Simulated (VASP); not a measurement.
# WC (Fm-3m) in VASP: further runs

Runs on WC. Level: PBEsol. Tasks: single point.

All numbers are computed with VASP 6.6.1; they aren't measurements. Logs are shortened: lines on timing, memory, paths and dates and some standing lists are left out, and cuts for length are marked.

### Step 1. The cell of the first run

Symmetry: Fm-3m, No. 225, cubic system. The conventional cell has a = 4.385 Å, b = 4.385 Å, c = 4.385 Å, α = 90.00°, β = 90.00°, γ = 90.00°. Within 2.9 Å of W (site symmetry m-3m) lie 6 C at 2.19 Å. C (site symmetry m-3m) has 6 W at 2.19 Å within 2.9 Å.

### Step 2. Single point, PBEsol

INCAR

```
  PREC = Accurate
  ENCUT = 600
  EDIFF = 1E-6
  ISMEAR = -1
  SIGMA = 0.1
  LREAL = F
  LASPH = T
  NELM = 120
  ALGO = Normal
  ISIF = 2
  LWAVE = F
  LCHARG = F
  GGA = PS
  NBANDS = 16
  GGA_COMPAT = F
```

KPOINTS

```
regular mesh
0
Gamma
  11 11 11
```

POSCAR

```
WC
1.0
    0.0000000000      2.1926840000      2.1926840000
    2.1926840000      0.0000000000      2.1926840000
    2.1926840000      2.1926840000      0.0000000000
W C
1 1
Direct
    0.0000000000      0.0000000000      0.0000000000
    0.5000000000      0.5000000000      0.5000000000
```

Potentials or basis: VASP PAW PBE potentials, release 64 (W_sv, C).

Run with:

```bash
$ cat potpaw_PBE.64/W_sv/POTCAR potpaw_PBE.64/C/POTCAR > POTCAR
$ mpirun -np 1 vasp_std > vasp.out
```

OUTCAR:

```text
PREC = Accurate
   ENCUT = 600
   EDIFF = 1E-6
   ISMEAR = -1
   LREAL = F
   LASPH = T
   NELM = 120
   ISIF = 2
   GGA = PS

 ion  position               nearest neighbor table
   1  0.000  0.000  0.000-   2 2.19   2 2.19   2 2.19   2 2.19   2 2.19   2 2.19
   2  0.500  0.500  0.500-   1 2.19   1 2.19   1 2.19   1 2.19   1 2.19   1 2.19

  LATTYP: Found a face centered cubic cell.
 ALAT       =     4.3853680000

  Lattice vectors:

 A1 = (   0.0000000000,   2.1926840000,   2.1926840000)
 A2 = (   2.1926840000,   0.0000000000,   2.1926840000)
 A3 = (   2.1926840000,   2.1926840000,   0.0000000000)

Analysis of symmetry for initial positions (statically):
=====================================================================
 Subroutine PRICEL returns:
 Original cell was already a primitive cell.

 Routine SETGRP: Setting up the symmetry group for a
 face centered cubic supercell.

 Subroutine GETGRP returns: Found 48 space group operations
 (whereof 48 operations were pure point group operations)
 out of a pool of 48 trial point group operations.

The static configuration has the point symmetry O_h .

Analysis of symmetry for dynamics (positions and initial velocities):
=====================================================================
 Subroutine PRICEL returns:
 Original cell was already a primitive cell.

 Routine SETGRP: Setting up the symmetry group for a
 face centered cubic supercell.

 Subroutine GETGRP returns: Found 48 space group operations
 (whereof 48 operations were pure point group operations)
 out of a pool of 48 trial point group operations.

The dynamic configuration has the point symmetry O_h .

 Subroutine INISYM returns: Found 48 space group operations
 (whereof 48 operations are pure point group operations),
 and found     1 'primitive' translations

----------------------------------------------------------------------------------------

                                     Primitive cell

  volume of cell :      21.0842

  direct lattice vectors                    reciprocal lattice vectors
     0.000000000  2.192684000  2.192684000    -0.228031034  0.228031034  0.228031034
     2.192684000  0.000000000  2.192684000     0.228031034 -0.228031034  0.228031034
     2.192684000  2.192684000  0.000000000     0.228031034  0.228031034 -0.228031034

  length of vectors
     3.100923451  3.100923451  3.100923451     0.394961337  0.394961337  0.394961337

  position of ions in fractional coordinates (direct lattice)
     0.000000000  0.000000000  0.000000000
     0.500000000  0.500000000  0.500000000

  ion indices of the primitive-cell ions
   primitive index   ion index
                 1           1
                 2           2

----------------------------------------------------------------------------------------

 KPOINTS: regular mesh

Automatic generation of k-mesh.
 Grid dimensions read from file:
 generate k-points for:   11   11   11

 Generating k-lattice:

  Cartesian coordinates                     Fractional coordinates (reciprocal lattice)
    -0.020730094  0.020730094  0.020730094     0.090909091  0.000000000  0.000000000
     0.020730094 -0.020730094  0.020730094     0.000000000  0.090909091  0.000000000
     0.020730094  0.020730094 -0.020730094     0.000000000  0.000000000  0.090909091

  Length of vectors
     0.035905576  0.035905576  0.035905576

  Shift w.r.t. Gamma in fractional coordinates (k-lattice)
     0.000000000  0.000000000  0.000000000

 Subroutine IBZKPT returns following result:
 ===========================================

 Found     56 irreducible k-points:

 Following reciprocal coordinates:
            Coordinates               Weight
  0.000000  0.000000  0.000000      1.000000
  0.090909  0.000000  0.000000      8.000000
  0.181818  0.000000  0.000000      8.000000
  0.272727  0.000000  0.000000      8.000000
  0.363636  0.000000  0.000000      8.000000
  0.454545  0.000000  0.000000      8.000000
[... 16 lines left out ...]
 -0.272727  0.181818  0.000000     24.000000
 -0.181818  0.181818  0.000000     12.000000
 [... further k-points ...]
   k-points           NKPTS =     56   k-points in BZ     NKDIM =     56   number of bands    NBANDS=     16
   number of dos      NEDOS =    301   number of ions     NIONS =      2
   total plane-waves  NPLWV =  21952
   dimension x,y,z NGX =    28 NGY =   28 NGZ =   28
   dimension x,y,z NGXF=    56 NGYF=   56 NGZF=   56
   ions per type =               1   1
   NGX,Y,Z   is equivalent  to a cutoff of  15.01, 15.01, 15.01 a.u.
   NGXF,Y,Z  is equivalent  to a cutoff of  30.02, 30.02, 30.02 a.u.
 SYSTEM =  unknown system
   PREC   = accura    normal or accurate (medium, high low for compatibility)
   ISTART =      0    job   : 0-new  1-cont  2-samecut
   ICHARG =      2    charge: 1-file 2-atom 10-const
   ISPIN  =      1    spin polarized calculation?
   LNONCOLLINEAR =      F non collinear calculations
   LSORBIT =      F    spin-orbit coupling
   LASPH  =      T    aspherical Exc in radial PAW
   ENCUT  =  600.0 eV  44.10 Ry    6.64 a.u.   6.19  6.19  6.19*2*pi/ulx,y,z
   NELM   =    120;   NELMIN=  2; NELMDL= -5     # of ELM steps
   EDIFF  = 0.1E-05   stopping-criterion for ELM
   LREAL  =      F    real-space projection
   EDIFFG = 0.1E-04   stopping-criterion for IOM
   NSW    =      0    number of steps for IOM
   IBRION =     -1    ionic relax: 0-MD 1-quasi-New 2-CG
   NFREE  =      0    steps in history (QN), initial steepest desc. (CG)
   ISIF   =      2    stress and relaxation
   ISYM   =      2    0-nonsym 1-usesym 2-fastsym
   POTIM  = 0.5000    time-step for ionic-motion
   TEBEG  =    0.0;   TEEND  =   0.0 temperature during run
   PSTRESS=    0.0 pullay stress
   NELECT =      18.0000    total number of electrons
   NUPDOWN=      -1.0000    fix difference up-down
   EMIN   =  10.00;   EMAX   =-10.00  energy-range for DOS
   EFERMI =   0.00;   METHOD = LEGACY
   ISMEAR =    -1;   SIGMA  =   0.10  broadening in eV -4-tet -1-fermi 0-gaus
   EFERMI_NEDOS =   21; number of points for ismear=-14 and -15
   IALGO  =     38    algorithm
   IMIX   =      4    mixing-type and parameters
     AMIX     =   0.40;   BMIX     =  1.00
     AMIX_MAG =   1.60;   BMIX_MAG =  1.00
  volume/ion in A,a.u.               =      10.54        71.14
  Fermi-wavevector in a.u.,A,eV,Ry     =   1.553029  2.934800 32.815887  2.411900
  Thomas-Fermi vector in A             =   2.657319
   LORBIT       =      0    0 simple, 1 ext, 2 COOP (PROOUT), +10 PAW based schemes
   GGA     = PS    functional components
   LHFCALC =     F    Hartree Fock is set to
   AEXX    =    0.0000 exact exchange contribution
   IVDW    =     0    specifies the selected vdW correction
   LEPSILON=     F    determine dielectric tensor
   LRPA    =     F    only Hartree local field effects (RPA)
 non-spin polarized calculation
  energy-cutoff  :      600.00
  volume of cell :       21.08
 maximum number of plane-waves:       725
 NGX is ok and might be reduce to    28

 number of electron      18.0000001 magnetization

 Free energy of the ion-electron system (eV)
  ---------------------------------------------------
  ext. energy  EPLUGINS =         0.00000000
  ---------------------------------------------------
  free energy    TOTEN  =       -22.99230934 eV

  energy without entropy =      -22.95107553  energy(sigma->0) =      -22.97169244

 E-fermi :  12.2413     XC(G=0): -13.8417

 val. band max:       12.2381590079   @ k =  -0.0909   0.0909   0.0000
 cond. band min:      12.2664242619   @ k =   0.4545   0.0909   0.0000
 fundamental gap:      0.0282652541
 Fermi energy:        12.2413111769

 k-point     1 :       0.0000    0.0000    0.0000
  band No.  band energies     occupation
      1     -63.1201      2.00000
      2     -27.1166      2.00000
      3     -27.1166      2.00000
      4     -27.1166      2.00000
      5      -3.5265      2.00000
      6       9.4905      2.00000
[... 8 lines left out ...]
     15      21.8779      0.00000
     16      35.4859      0.00000

 k-point     2 :       0.0909    0.0000    0.0000
  band No.  band energies     occupation
      1     -63.1171      2.00000
      2     -27.1655      2.00000
      3     -27.1219      2.00000
      4     -27.1219      2.00000
      5      -3.2941      2.00000
      6       8.7201      2.00000
[... 8 lines left out ...]
     15      22.4190      0.00000
     16      33.1692      0.00000

 k-point     3 :       0.1818    0.0000    0.0000
  band No.  band energies     occupation
      1     -63.1092      2.00000
      2     -27.2948      2.00000
      3     -27.1359      2.00000
      4     -27.1359      2.00000
      5      -2.6305      2.00000
      6       7.2470      2.00000
[... 8 lines left out ...]
     15      23.7001      0.00000
     16      30.3257      0.00000

 k-point     4 :       0.2727    0.0000    0.0000
  band No.  band energies     occupation
      1     -63.0989      2.00000
      2     -27.4600      2.00000
      3     -27.1542      2.00000
      4     -27.1542      2.00000
      5      -1.6271      2.00000
      6       5.6545      2.00000
[... 8 lines left out ...]
     15      24.5844      0.00000
     16      28.5697      0.00000
[... 324 lines left out ...]
 k-point    22 :      -0.3636    0.1818    0.0000
  band No.  band energies     occupation
      1     -63.0802      2.00000
      2     -27.6170      2.00000
      3     -27.3128      2.00000
      4     -27.1962      2.00000
      5       0.3197      2.00000
      6       3.4932      2.00000
[... 8 lines left out ...]
     15      24.6327      0.00000
     16      25.2909      0.00000

 k-point    23 :      -0.2727    0.1818    0.0000
  band No.  band energies     occupation
      1     -63.0866      2.00000
      2     -27.5383      2.00000
      3     -27.2985      2.00000
      4     -27.1692      2.00000
      5      -0.4543      2.00000
      6       4.2833      2.00000
[... 8 lines left out ...]
     15      24.8628      0.00000
     16      25.4052      0.00000

 k-point    24 :      -0.1818    0.1818    0.0000
  band No.  band energies     occupation
      1     -63.0954      2.00000
      2     -27.4416      2.00000
      3     -27.2501      2.00000
      4     -27.1458      2.00000
      5      -1.3831      2.00000
      6       5.3865      2.00000
[... 8 lines left out ...]
     15      24.9921      0.00000
     16      25.9005      0.00000

 [... further k-points ...]

------------------------ aborting loop because EDIFF is reached ----------------------------------------

  FORCE on cell =-STRESS in cart. coord.  units (eV):
  Direction    XX          YY          ZZ          XY          YZ          ZX
  --------------------------------------------------------------------------------------
  -------------------------------------------------------------------------------------
  Total       -1.1711789     -1.1711789     -1.1711789      0.0000000     -0.0000000      0.0000000
  in kB      -88.9970628    -88.9970628    -88.9970628      0.0000000     -0.0000000      0.0000000
  external PRESSURE =     -88.9970628 kB  Pullay stress =       0.0000000 kB

 VOLUME and BASIS-vectors are now :
 -----------------------------------------------------------------------------
  energy-cutoff  :      600.00
  volume of cell :       21.08
      direct lattice vectors                 reciprocal lattice vectors
     0.000000000  2.192684000  2.192684000    -0.228031034  0.228031034  0.228031034
     2.192684000  0.000000000  2.192684000     0.228031034 -0.228031034  0.228031034
     2.192684000  2.192684000  0.000000000     0.228031034  0.228031034 -0.228031034

 POSITION                                       TOTAL-FORCE (eV/Angst)
 -----------------------------------------------------------------------------------
      0.00000      0.00000      0.00000         0.000000      0.000000      0.000000
      2.19268      2.19268      2.19268         0.000000      0.000000     -0.000000
 -----------------------------------------------------------------------------------
    total drift:                               -0.000000      0.000000      0.000000

  FREE ENERGIE OF THE ION-ELECTRON SYSTEM (eV)
  ---------------------------------------------------
  free  energy   TOTEN  =       -22.9923093424 eV

  energy  without entropy=      -22.9510755309  energy(sigma->0) =      -22.97169244
```

It took 43 s on 1 thread of Intel Xeon 8481C, shared host; peak memory 0.17 GiB.

Results:

```yaml
Free_energy: -22.9923 eV
Pressure: -8.9 GPa
Band_gap_on_the_k_mesh: zero (bands 9 and 10 overlap by 3.07 eV)
```

Levels at points of the mesh, in eV from the Fermi level:
| k point | band 5 | band 6 | band 7 | band 8 | band 9 | band 10 | band 11 | band 12 | band 13 | band 14 |
| --- | --- | --- | --- | --- | --- | --- | --- | --- | --- | --- |
| (0.00, 0.00, 0.00) | -15.77 | -2.75 | -2.75 | -2.75 | -1.02 | -1.02 | -1.02 | -0.96 | -0.96 | 6.54 |

Caveat: the cell stands under tension; the PAW data sets were made with another functional, which shifts forces and pressure a little; spin-orbit coupling is left out, which moves the levels of the heavy elements.

(Continued in part 2 of 2.)

The gap in the log of VASP goes by the Fermi energy; the results here count the filled bands.